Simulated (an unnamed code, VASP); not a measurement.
# One calculation of Al4VN2, two programs

```
CELL_PARAMETERS angstrom
3.00139 0.00000 0.00000
-1.50070 2.59928 0.00000
0.00000 0.00000 12.05510
ATOMIC_POSITIONS crystal
Al 0.66667 0.33333 0.38484
Al 0.33333 0.66667 0.16720
Al 0.33333 0.66667 0.61516
Al 0.66667 0.33333 0.83280
V 0.00000 0.00000 0.00000
N 0.33333 0.66667 0.32340
N 0.66667 0.33333 0.67660
```

Alike in both runs: functional PBE; k mesh 6 × 6 × 2; occupations gaussian, width 0.2 eV; collinear spin.

The unnamed code relaxed the structure, and its values are those at the end. VASP's run is a single point on that final structure, the one shown.

|  | VASP | unnamed code |
| --- | --- | --- |
| version | VASP 6.6.1 | unnamed code |
| potentials or method | VASP PAW PBE potentials, release 64 (Al, V_sv, N) | scalar-relativistic, plane waves, PAW |
| plane-wave cutoff (eV) | 520 | 420 |
| valence electrons in the cell | 35 | 35 |

The unnamed code gave:

```
gap on the k mesh at the Fermi level (eV) : none
pressure (GPa)                            : 0.0
rms of the force components (eV/Å)        : 0.007
net moment per atom (μB)                  : 0.00
```

Question: Estimate VASP's values.

Answer: gap on the k mesh at the Fermi level (eV): none; pressure (GPa): -0.1; rms of the force components (eV/Å): 0.009; net moment per atom (μB): 0.00.

A gap of «none» marks a metal or a gap that the smearing closes. The unnamed code's warnings: seeded moment not kept.

The k mesh is coarse, so the values compare programs but aren't converged.

How long it took:

- unnamed code: 81 s of wall time on 1 thread of an Intel Xeon Platinum 8259CL (Skylake/Cascade Lake), started by `dft run input.yaml --threads 1 --pin off --max-ram 2560MiB --backend cpu --events-out ev --progress --plain --runs-dir out`.

Each run was timed once on a host shared with other jobs, which can slow it. The unnamed code's time covers its whole relaxation, of 7 steps. The unnamed code was a development build. These times show the scale of the cost.
